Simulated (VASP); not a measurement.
Wanted: the native input for a VASP 6.6.1 run.

```yaml
Task: relaxation of the atoms
Functional: PBE
Potentials_or_basis: VASP PAW PBE potentials, release 64 (Si, B)
Cutoff: 520 eV
k_mesh: 2 × 2 × 2
Occupations: fermi-dirac, width 0.05 eV
Spin: collinear spin
Starting_moments: "[0.0, 0.0, 0.0, 0.0, 0.0, 0.0, 0.0, 0.0, 0.0, 0.0, 0.0, 0.0, 0.0, 0.0, 0.0, 0.0, 1.0] μB"
Dipole_correction: no
Further_INCAR_settings: LREAL = Auto; ALGO = Normal; EDIFF = 1e-06; IBRION = 2; EDIFFG = -0.08; NSW = 45
```

The structure of Si16B (a cell with a defect) lies in POSCAR:

```
Si16B
1.0
    0.0000000000      5.4300000000      5.4300000000
    5.4300000000      0.0000000000      5.4300000000
    5.4300000000      5.4300000000      0.0000000000
Si B
16 1
Direct
    0.0000000000      0.0000000000      0.0000000000
    0.1250000000      0.1250000000      0.1250000000
    0.0000000000      0.0000000000      0.5000000000
    0.1250000000      0.1250000000      0.6250000000
    0.0000000000      0.5000000000      0.0000000000
    0.1250000000      0.6250000000      0.1250000000
    0.0000000000      0.5000000000      0.5000000000
    0.1250000000      0.6250000000      0.6250000000
    0.5000000000      0.0000000000      0.0000000000
    0.6250000000      0.1250000000      0.1250000000
    0.5000000000      0.0000000000      0.5000000000
    0.6250000000      0.1250000000      0.6250000000
    0.5000000000      0.5000000000      0.0000000000
    0.6250000000      0.6250000000      0.1250000000
    0.5000000000      0.5000000000      0.5000000000
    0.6250000000      0.6250000000      0.6250000000
    0.2584515000      0.2403736000      0.2390219000
```

One way to write it, as run:

INCAR

```
SYSTEM = Si16B
PREC     = Accurate       ! precision mode
ENCUT    = 520            ! plane-wave cutoff, eV
EDIFF    = 1E-6           ! SCF threshold, eV
ISMEAR   = -1             ! smearing method
SIGMA    = 0.05           ! smearing width, eV
LREAL    = Auto         
LASPH    = .True.         ! aspherical terms in the spheres
NELM     = 150            ! most SCF steps
ALGO     = Normal         ! electronic algorithm
ISIF     = 2              ! what is computed and relaxed
LWAVE    = .False.        ! write WAVECAR
LCHARG   = .False.        ! write CHGCAR
ISPIN    = 2              ! spin polarisation
MAGMOM   = 0 0 0 0 0 0 0 0 0 0 0 0 0 0 0 0 1 ! initial moments
LORBIT   = 11             ! projections on sites
GGA      = PE             ! functional
IBRION   = 2              ! ionic algorithm
NSW      = 45             ! ionic steps
EDIFFG   = -0.08          ! ionic threshold
KPAR     = 2
```

KPOINTS

```
Automatic mesh
0
Gamma
  2 2 2
  0 0 0
```

Potentials or basis: VASP PAW PBE potentials, release 64 (Si, B).

Command:

```console
$ cat potpaw_PBE.64/Si/POTCAR potpaw_PBE.64/B/POTCAR > POTCAR
$ mpirun -np 4 vasp_std > vasp.out
```

Results of the run:

- Energy gained by relaxing: 3.9 meV/atom
- Ionic steps: 5
- Pressure after relaxing: 3.1 GPa
- Largest force after relaxing: 0.068 eV/Å
- Net moment: 0.00 μB per cell
- Valence electrons inside the program's atomic spheres: Si 1.67, 1.69, 1.68, 1.70 (each value once); B 1.59

Caveat: the k points lie up to 0.50 Å⁻¹ apart; the relaxation stopped at a loose force limit of 0.08 eV/Å, so its end isn't a converged minimum.

Wall time 10 min on 4 MPI ranks on AMD EPYC 7R43 64-Core Processor (Zen 3), on a shared host, peak memory 0.42 GiB a rank.
